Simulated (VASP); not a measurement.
Input of a VASP 6.6.1 run:

Contents of INCAR:

```
SYSTEM = C
PREC = Accurate ; ENCUT = 1300
EDIFF = 1E-6 ; ISMEAR = 0
SIGMA = 0.05 ; LREAL = .FALSE.
LASPH = .TRUE. ; NELM = 120
ALGO = Normal ; ISIF = 2
LWAVE = .FALSE. ; LCHARG = .FALSE.
NBANDS = 36 ; GGA_COMPAT = .FALSE.
```

Contents of KPOINTS:

```
Automatic mesh
0
G
  12 12 2
  0 0 0
```

File POSCAR:

```
C
1.0
    2.5503000000      0.0000000000      0.0000000000
   -1.2751500000      2.2086245873      0.0000000000
    0.0000000000      0.0000000000     12.2917957867
C
12
Direct
    0.0000000000      0.0000000000      0.1868599868
    0.0000000000      0.0000000000      0.6868599868
    0.0000000000      0.0000000000      0.3131400132
    0.0000000000      0.0000000000      0.8131400132
    0.3333333333      0.6666666667      0.5207718743
    0.6666666667      0.3333333333      0.0207718743
    0.3333333333      0.6666666667      0.9792281257
    0.6666666667      0.3333333333      0.4792281257
    0.3333333333      0.6666666667      0.6450609412
    0.6666666667      0.3333333333      0.1450609412
    0.3333333333      0.6666666667      0.8549390588
    0.6666666667      0.3333333333      0.3549390588
```

Potentials or basis: VASP PAW LDA potentials, release 64 (C_h).

Command:

```console
$ cat potpaw_LDA.64/C_h/POTCAR > POTCAR
$ mpirun -np 1 vasp_std > vasp.out
```

Task: Estimate the band gap on the k mesh.

Result: 4.18 eV (least direct gap 5.04 eV).

Task: Estimate the pressure.

Result: -18.6 GPa.

Forces on the atoms (eV/Å):
```
C    0.000  0.000 -0.099
C    0.000  0.000 -0.099
C    0.000  0.000  0.099
C    0.000  0.000  0.099
C    0.000  0.000 -0.088
C    0.000  0.000 -0.088
C    0.000  0.000  0.088
C    0.000  0.000  0.088
C    0.000  0.000  0.041
C    0.000  0.000  0.041
C    0.000  0.000 -0.041
C    0.000  0.000 -0.041
```

Caveat: the stress differs along the axes, from -27 to -1 GPa. A k mesh can miss the band edges.

Run time: the LDA single point behind this (12 atoms in its input) took 13 min on one MPI rank of AMD EPYC 7571. The host was shared, so the time is rough.
